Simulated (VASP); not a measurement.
FeO:

```
Fe O
1.0
     1.51768    0.87623    2.51579
    -1.51768    0.87623    2.51579
     0.00000   -1.75247    2.51579
Fe O
1 1
Direct
  0.00000 0.00000 0.00000
  0.50000 0.50000 0.50000
```

Base run:

```yaml
Program: VASP 6.6.1
Functional: PBE
Potentials_or_basis: VASP PAW PBE potentials, release 64 (Fe_sv, O)
Cutoff: 700 eV
k_mesh: 9 × 9 × 9
Occupations: fermi-dirac, width 0.05 eV
Spin: collinear spin, ferromagnetic start
Starting_moments: "[4.5, 0.0] μB"
Fixed_moment: 4.5 μB
```

Its results: pressure 9.7 GPa; site moments Fe +3.67; O +0.44 μB.

Q: The run is repeated on the same cell with these changes: fixed moment from 4.5 μB to 6 μB; moments at the start from [4.5, 0.0] to [6.0, 0.0]. What comes out?

A: Pressure 53.6 GPa; site moments Fe +4.25; O +0.80 μB.

Caveats: the cell stands under pressure; the total moment is fixed, so each spin has its own Fermi level and the state may be an excited one; a cell with one magnetic atom can't hold antiferromagnetic order, which such compounds often take.

Cost: two timed runs behind this (PBE single point; inputs of 2 atoms) needed 2.5 min of wall time each, on one MPI rank of Intel Xeon 6975P-C (Granite Rapids) or Intel Xeon Platinum 8259CL (Skylake/Cascade Lake). Launch command: `mpirun -np 1 vasp_std > vasp.out`. The hosts were shared with other jobs, which can slow a run.
